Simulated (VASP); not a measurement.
# Ta2Ga (Fd-3m) in VASP: relaxation of cell and atoms with PBE

Aim: the relaxation of cell and atoms of Ta2Ga with PBE.

Everything below comes from runs of VASP 6.6.1. Logs are shortened: lines on timing, memory, paths and dates and some standing lists are left out, and cuts for length are marked.

## 1. The cell of the first run

Symmetry: Fd-3m, No. 227, cubic system. The conventional cell has a = 7.757 Å, b = 7.757 Å, c = 7.757 Å, α = 90.00°, β = 90.00°, γ = 90.00°. Within 3.6 Å of Ta (site symmetry -3m) lie 6 Ta at 2.74 Å and 6 Ga at 3.22 Å. Ga (site symmetry -43m) has 12 Ta at 3.22 Å and 4 Ga at 3.36 Å within 4.2 Å.

## 2. Relaxation of cell and atoms, PBE

Contents of INCAR:

```
SYSTEM = Ta2Ga
PREC     = Accurate       ! precision mode
ENCUT    = 600            ! plane-wave cutoff, eV
EDIFF    = 1E-6           ! SCF threshold, eV
ISMEAR   = 0              ! smearing method
SIGMA    = 0.1            ! smearing width, eV
LREAL    = .FALSE.        ! projectors in reciprocal space
LASPH    = .TRUE.         ! aspherical terms in the spheres
NELM     = 60             ! most SCF steps
ALGO     = Fast           ! electronic algorithm
ISIF     = 3              ! what is computed and relaxed
LWAVE    = .FALSE.        ! write WAVECAR
LCHARG   = .FALSE.        ! write CHGCAR
GGA      = PE             ! functional
IBRION   = 2              ! ionic algorithm
NSW      = 100            ! ionic steps
EDIFFG   = -0.01          ! ionic threshold
```

Contents of KPOINTS:

```
regular mesh
0
G
  8 8 8
  0 0 0
```

Contents of POSCAR:

```
Ta2Ga
1.0
    0.0000000000      3.8785251449      3.8785251449
    3.8785251449      0.0000000000      3.8785251449
    3.8785251449      3.8785251449      0.0000000000
Ta Ga
4 2
Direct
    0.1250000000      0.1250000000      0.1250000000
    0.6250000000      0.1250000000      0.1250000000
    0.1250000000      0.1250000000      0.6250000000
    0.1250000000      0.6250000000      0.1250000000
    0.5000000000      0.5000000000      0.5000000000
    0.7500000000      0.7500000000      0.7500000000
```

Potentials or basis: VASP PAW PBE potentials, release 64 (Ta_pv, Ga_d).

Launch:

```bash
$ cat potpaw_PBE.64/Ta_pv/POTCAR potpaw_PBE.64/Ga_d/POTCAR > POTCAR
$ mpirun -np 1 vasp_std > vasp.out
```

OUTCAR:

```text
SYSTEM = Ta2Ga
   PREC = Accurate
   ENCUT = 600
   EDIFF = 1E-6
   ISMEAR = 0
   LREAL = .FALSE.
   LASPH = .TRUE.
   NELM = 60
   ISIF = 3
   GGA = PE
   IBRION = 2
   NSW = 100
   EDIFFG = -0.01

 ion  position               nearest neighbor table
   1  0.125  0.125  0.125-   2 2.74   3 2.74   4 2.74   3 2.74   4 2.74   2 2.74   6 3.22   5 3.22
                             6 3.22   5 3.22   6 3.22   5 3.22
   2  0.625  0.125  0.125-   1 2.74   3 2.74   4 2.74   1 2.74   3 2.74   4 2.74   5 3.22   6 3.22
                             5 3.22   6 3.22   6 3.22   5 3.22
   3  0.125  0.125  0.625-   1 2.74   1 2.74   2 2.74   4 2.74   4 2.74   2 2.74   6 3.22   5 3.22
                             6 3.22   5 3.22   6 3.22   5 3.22
   4  0.125  0.625  0.125-   1 2.74   3 2.74   1 2.74   2 2.74   3 2.74   2 2.74   6 3.22   5 3.22
                             6 3.22   5 3.22   6 3.22   5 3.22
   5  0.500  0.500  0.500-   3 3.22   4 3.22   2 3.22   3 3.22   2 3.22   4 3.22   1 3.22   1 3.22
                             1 3.22   2 3.22   3 3.22   4 3.22
   6  0.750  0.750  0.750-   2 3.22   4 3.22   2 3.22   3 3.22   3 3.22   4 3.22   1 3.22   1 3.22
                             2 3.22   3 3.22   4 3.22   1 3.22

  LATTYP: Found a face centered cubic cell.
 ALAT       =     7.7570502898

  Lattice vectors:

 A1 = (   0.0000000000,   3.8785251449,   3.8785251449)
 A2 = (   3.8785251449,   0.0000000000,   3.8785251449)
 A3 = (   3.8785251449,   3.8785251449,   0.0000000000)

Analysis of symmetry for initial positions (statically):
=====================================================================
 Subroutine PRICEL returns:
 Original cell was already a primitive cell.

 Routine SETGRP: Setting up the symmetry group for a
 face centered cubic supercell.

 Subroutine GETGRP returns: Found 48 space group operations
 (whereof 24 operations were pure point group operations)
 out of a pool of 48 trial point group operations.

The static configuration has the point symmetry T_d .
 The point group associated with its full space group is O_h .

Analysis of symmetry for dynamics (positions and initial velocities):
=====================================================================
 Subroutine PRICEL returns:
 Original cell was already a primitive cell.

 Routine SETGRP: Setting up the symmetry group for a
 face centered cubic supercell.

 Subroutine GETGRP returns: Found 48 space group operations
 (whereof 24 operations were pure point group operations)
 out of a pool of 48 trial point group operations.

The dynamic configuration has the point symmetry T_d .
 The point group associated with its full space group is O_h .

 Subroutine INISYM returns: Found 48 space group operations
 (whereof 24 operations are pure point group operations),
 and found     1 'primitive' translations

----------------------------------------------------------------------------------------

                                     Primitive cell

  volume of cell :     116.6890

  direct lattice vectors                    reciprocal lattice vectors
     0.000000000  3.878525145  3.878525145    -0.128914982  0.128914982  0.128914982
     3.878525145  0.000000000  3.878525145     0.128914982 -0.128914982  0.128914982
     3.878525145  3.878525145  0.000000000     0.128914982  0.128914982 -0.128914982

  length of vectors
     5.485062862  5.485062862  5.485062862     0.223287299  0.223287299  0.223287299

  position of ions in fractional coordinates (direct lattice)
     0.125000000  0.125000000  0.125000000
     0.625000000  0.125000000  0.125000000
     0.125000000  0.125000000  0.625000000
     0.125000000  0.625000000  0.125000000
     0.500000000  0.500000000  0.500000000
     0.750000000  0.750000000  0.750000000

  ion indices of the primitive-cell ions
   primitive index   ion index
                 1           1
                 2           2
                 3           3
                 4           4
                 5           5
                 6           6

----------------------------------------------------------------------------------------

 KPOINTS: regular mesh

Automatic generation of k-mesh.
 Grid dimensions read from file:
 generate k-points for:    8    8    8

 Generating k-lattice:

  Cartesian coordinates                     Fractional coordinates (reciprocal lattice)
    -0.016114373  0.016114373  0.016114373     0.125000000  0.000000000  0.000000000
     0.016114373 -0.016114373  0.016114373     0.000000000  0.125000000  0.000000000
     0.016114373  0.016114373 -0.016114373     0.000000000  0.000000000  0.125000000

  Length of vectors
     0.027910912  0.027910912  0.027910912

  Shift w.r.t. Gamma in fractional coordinates (k-lattice)
     0.000000000  0.000000000  0.000000000

 Subroutine IBZKPT returns following result:
 ===========================================

 Found     29 irreducible k-points:

 Following reciprocal coordinates:
            Coordinates               Weight
  0.000000  0.000000  0.000000      1.000000
  0.125000  0.000000  0.000000      8.000000
  0.250000  0.000000  0.000000      8.000000
  0.375000  0.000000  0.000000      8.000000
  0.500000  0.000000  0.000000      4.000000
  0.125000  0.125000  0.000000      6.000000
[... 16 lines left out ...]
  0.500000  0.250000  0.125000     48.000000
 -0.375000  0.250000  0.125000     24.000000
 [... further k-points ...]
   k-points           NKPTS =     29   k-points in BZ     NKDIM =     29   number of bands    NBANDS=     42
   number of dos      NEDOS =    301   number of ions     NIONS =      6
   total plane-waves  NPLWV = 110592
   dimension x,y,z NGX =    48 NGY =   48 NGZ =   48
   dimension x,y,z NGXF=    96 NGYF=   96 NGZF=   96
   ions per type =               4   2
   NGX,Y,Z   is equivalent  to a cutoff of  14.55, 14.55, 14.55 a.u.
   NGXF,Y,Z  is equivalent  to a cutoff of  29.10, 29.10, 29.10 a.u.
 SYSTEM =  Ta2Ga
   PREC   = accura    normal or accurate (medium, high low for compatibility)
   ISTART =      0    job   : 0-new  1-cont  2-samecut
   ICHARG =      2    charge: 1-file 2-atom 10-const
   ISPIN  =      1    spin polarized calculation?
   LNONCOLLINEAR =      F non collinear calculations
   LSORBIT =      F    spin-orbit coupling
   LASPH  =      T    aspherical Exc in radial PAW
   ENCUT  =  600.0 eV  44.10 Ry    6.64 a.u.  10.96 10.96 10.96*2*pi/ulx,y,z
   NELM   =     60;   NELMIN=  2; NELMDL= -5     # of ELM steps
   EDIFF  = 0.1E-05   stopping-criterion for ELM
   LREAL  =      F    real-space projection
   EDIFFG = -.1E-01   stopping-criterion for IOM
   NSW    =    100    number of steps for IOM
   IBRION =      2    ionic relax: 0-MD 1-quasi-New 2-CG
   NFREE  =      1    steps in history (QN), initial steepest desc. (CG)
   ISIF   =      3    stress and relaxation
   ISYM   =      2    0-nonsym 1-usesym 2-fastsym
   POTIM  = 0.5000    time-step for ionic-motion
   TEBEG  =    0.0;   TEEND  =   0.0 temperature during run
   PSTRESS=    0.0 pullay stress
   NELECT =      70.0000    total number of electrons
   NUPDOWN=      -1.0000    fix difference up-down
   EMIN   =  10.00;   EMAX   =-10.00  energy-range for DOS
   EFERMI =   0.00;   METHOD = LEGACY
   ISMEAR =     0;   SIGMA  =   0.10  broadening in eV -4-tet -1-fermi 0-gaus
   EFERMI_NEDOS =   21; number of points for ismear=-14 and -15
   IALGO  =     68    algorithm
   IMIX   =      4    mixing-type and parameters
     AMIX     =   0.40;   BMIX     =  1.00
     AMIX_MAG =   1.60;   BMIX_MAG =  1.00
  volume/ion in A,a.u.               =      19.45       131.24
  Fermi-wavevector in a.u.,A,eV,Ry     =   1.380694  2.609134 25.937018  1.906317
  Thomas-Fermi vector in A             =   2.505548
   LORBIT       =      0    0 simple, 1 ext, 2 COOP (PROOUT), +10 PAW based schemes
   GGA     = PE    functional components
   LHFCALC =     F    Hartree Fock is set to
   AEXX    =    0.0000 exact exchange contribution
   IVDW    =     0    specifies the selected vdW correction
   LEPSILON=     F    determine dielectric tensor
   LRPA    =     F    only Hartree local field effects (RPA)
 conjugate gradient relaxation of ions
 non-spin polarized calculation
 RMM-DIIS sequential band-by-band and
 Gauss-broadening in eV      SIGMA  =   0.10
  energy-cutoff  :      600.00
  volume of cell :      116.69
 maximum number of plane-waves:      3924
 NGX is ok and might be reduce to    48

--------------------------------------- Ionic step        1  -------------------------------------------

 number of electron      70.0000016 magnetization

 Free energy of the ion-electron system (eV)
  ---------------------------------------------------
  ext. energy  EPLUGINS =         0.00000000
  ---------------------------------------------------
  free energy    TOTEN  =       -50.18804939 eV

  energy without entropy =      -50.15761243  energy(sigma->0) =      -50.17283091

------------------------ aborting loop because EDIFF is reached ----------------------------------------

  FORCE on cell =-STRESS in cart. coord.  units (eV):
  Direction    XX          YY          ZZ          XY          YZ          ZX
  --------------------------------------------------------------------------------------
  -------------------------------------------------------------------------------------
  Total       -0.6405868     -0.6405868     -0.6405868      0.0000000      0.0000000      0.0000000
  in kB       -8.7954639     -8.7954639     -8.7954639      0.0000000      0.0000000      0.0000000
  external PRESSURE =      -8.7954639 kB  Pullay stress =       0.0000000 kB
[... 65 lines left out ...]
  energy  without entropy=      -50.1560704771  energy(sigma->0) =      -50.17137439

--------------------------------------- Ionic step        3  -------------------------------------------

 number of electron      70.0000016 magnetization

 Free energy of the ion-electron system (eV)
  ---------------------------------------------------
  ext. energy  EPLUGINS =         0.00000000
  ---------------------------------------------------
  free energy    TOTEN  =       -50.19024764 eV

  energy without entropy =      -50.15978536  energy(sigma->0) =      -50.17501650

 E-fermi :   5.2798     XC(G=0): -11.7472

 val. band max:        5.2738601400   @ k =   0.3750   0.0000   0.0000
 cond. band min:       5.2813961441   @ k =  -0.1250   0.1250   0.0000
 fundamental gap:      0.0075360042
 Fermi energy:         5.2797556349

 k-point     1 :       0.0000    0.0000    0.0000
  band No.  band energies     occupation
      1     -29.9162      2.00000
      2     -29.2997      2.00000
      3     -29.2997      2.00000
      4     -29.2997      2.00000
      5     -29.1048      2.00000
      6     -29.1048      2.00000
[... 1069 lines left out ...]
     41       7.8328      0.00000
     42       7.9462      0.00000

 [... further k-points ...]

------------------------ aborting loop because EDIFF is reached ----------------------------------------

  FORCE on cell =-STRESS in cart. coord.  units (eV):
  Direction    XX          YY          ZZ          XY          YZ          ZX
  --------------------------------------------------------------------------------------
  -------------------------------------------------------------------------------------
  Total       -0.0032469     -0.0032469     -0.0032469      0.0000000      0.0000000      0.0000000
  in kB       -0.0448866     -0.0448866     -0.0448866      0.0000000      0.0000000      0.0000000
  external PRESSURE =      -0.0448866 kB  Pullay stress =       0.0000000 kB
[... 21 lines left out ...]
  FREE ENERGIE OF THE ION-ELECTRON SYSTEM (eV)
  ---------------------------------------------------
  free  energy   TOTEN  =       -50.1902476384 eV

  energy  without entropy=      -50.1597853595  energy(sigma->0) =      -50.17501650

 reached required accuracy - stopping structural energy minimisation
```

Wall time 6.9 min (1 thread of Intel Xeon Platinum 8559C (Emerald Rapids), shared host); peak memory 0.41 GiB.

What came out:

```yaml
Free_energy: -50.1902 eV
Relaxed_volume: 19.32 Å³/atom
Relaxed_cell: a = 5.473 Å, b = 5.473 Å, c = 5.473 Å, α = 60.00°, β = 60.00°, γ = 60.00°
Space_group_after_relaxing_to_0.1_Å: Fd-3m (No. 227)
Energy_gained_by_relaxing: 0.4 meV/atom
Ionic_steps: 3
Pressure_after_relaxing: 0.0 GPa
Band_gap_on_the_k_mesh: zero (bands 35 and 36 overlap by 0.67 eV)
```

The path:
```tsv
step	energy change (eV)	largest force (eV/Å)	pressure (GPa)	volume (Å³)
1	0.0000	0.0000	-0.88	116.69
2	0.0014	0.0000	1.15	114.90
3	-0.0022	0.0000	0.00	115.90
```

Final structure:
```
Ta Ga
1.0
     0.00000    3.86972    3.86972
     3.86972    0.00000    3.86972
     3.86972    3.86972    0.00000
Ta Ga
4 2
Direct
  0.12500 0.12500 0.12500
  0.62500 0.12500 0.12500
  0.12500 0.12500 0.62500
  0.12500 0.62500 0.12500
  0.50000 0.50000 0.50000
  0.75000 0.75000 0.75000
```

Levels at points of the mesh, in eV from the Fermi level:
```
           k point  band 32  band 33  band 34  band 35  band 36  band 37  band 38  band 39
(0.00, 0.00, 0.00)    -1.55    -1.55     0.26     0.26     0.26     2.60     3.41     3.42
(0.50, 0.00, 0.00)    -1.52    -0.70    -0.52     0.23     0.23     0.34     0.34     1.47
(0.50, 0.50, 0.00)    -1.68    -0.73    -0.73     0.31     0.31     0.60     0.60     0.87
```

Caveat: spin-orbit coupling is left out, which moves the levels of the heavy elements.
